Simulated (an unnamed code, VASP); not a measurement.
## ScSb2N3 in VASP and in the unnamed code

INCAR

```
SYSTEM = ScSb2N3
  ALGO = Normal
  EDIFF = 1E-6
  ENCUT = 520
  GGA = PE
  ISIF = 2
  ISMEAR = 0
  LASPH = .TRUE.
  LCHARG = .TRUE.
  LELF = .TRUE.
  LREAL = .FALSE.
  LVHAR = .TRUE.
  LWAVE = .FALSE.
  NBANDS = 27
  NELM = 80
  PREC = Accurate
  SIGMA = 0.1
```

Contents of KPOINTS:

```
k-points
0
G
  4 4 4
  0 0 0
```

File POSCAR:

```
ScSb2N3
1.0
    4.6053584400      0.0000000000      0.0000000000
    0.0000000000      4.6053584400      0.0000000000
    0.0000000000      0.0000000000      6.3578641900
Sc Sb N
1 2 3
Direct
    0.0000000000      0.0000000000      0.4556883400
    0.5000000000      0.0000000000      0.4373560000
    0.0000000000      0.5000000000      0.4373560000
    0.5000000000      0.0000000000      0.1890605500
    0.0000000000      0.5000000000      0.1890605500
    0.0000000000      0.0000000000      0.7539048100
```

Input for the unnamed code:

```yaml
crystal:
  lattice:
    - [4.60535844, 0.0, 0.0]
    - [0.0, 4.60535844, 0.0]
    - [0.0, 0.0, 6.35786419]
  atoms:
    - { symbol: Sc, position: [0.0, 0.0, 0.45568834] }
    - { symbol: Sb, position: [0.5, 0.0, 0.437356] }
    - { symbol: Sb, position: [0.0, 0.5, 0.437356] }
    - { symbol: "N", position: [0.5, 0.0, 0.18906055] }
    - { symbol: "N", position: [0.0, 0.5, 0.18906055] }
    - { symbol: "N", position: [0.0, 0.0, 0.75390481] }
basis:
  ecutwfc: 420
kpoints:
  mp_grid: { grid: [4, 4, 4] }
hamiltonian:
  xc: pbe
scf:
  occupations: { method: gaussian, width: 0.1 }
  lower_state_search: "off"
output:
  forces: true
  stress: true
  eigenvalues: true
```

Alike in both runs: task single point; functional PBE; k mesh 4 × 4 × 4; occupations gaussian, width 0.1 eV; no spin polarisation.

```csv
,VASP,unnamed code
version,VASP 6.6.1,unnamed code
potentials or method,"VASP PAW PBE potentials, release 64 (Sc_sv, Sb, N)","scalar-relativistic, plane waves, PAW"
plane-wave cutoff (eV),520,420
valence electrons in the cell,36,56
```

```tsv
	VASP	unnamed code	unnamed code less VASP
gap on the k mesh at the Fermi level (eV)	none	none	-
rms of the force components (eV/Å)	11.035	10.143	-0.8916
```

Atom by atom the forces differ by 0.893 eV/Å (rms over components). A gap of «none» marks a metal or a gap that the smearing closes. VASP's potentials hold 36 valence electrons a cell and the unnamed code's 56, so a difference there can come from the potentials and not from the codes.

Neither program's run includes spin-orbit coupling.

Run times:

|  | VASP | unnamed code |
| --- | --- | --- |
| wall time | not given | 7.9 s |
| run on | 1 core | 1 thread |
| processor | Intel Xeon 6975P-C (Granite Rapids) | Arm Neoverse V1 |
| launch command | `mpirun -np 1 vasp_std > vasp.out` | `dft run input.yaml --threads 1 --pin off --max-ram 2560MiB --backend cpu --events-out ev --progress --plain --runs-dir out` |

Each time is that of a single run on a shared host, so it is rough. A run may also have computed things that aren't shown. The unnamed code was a development build.
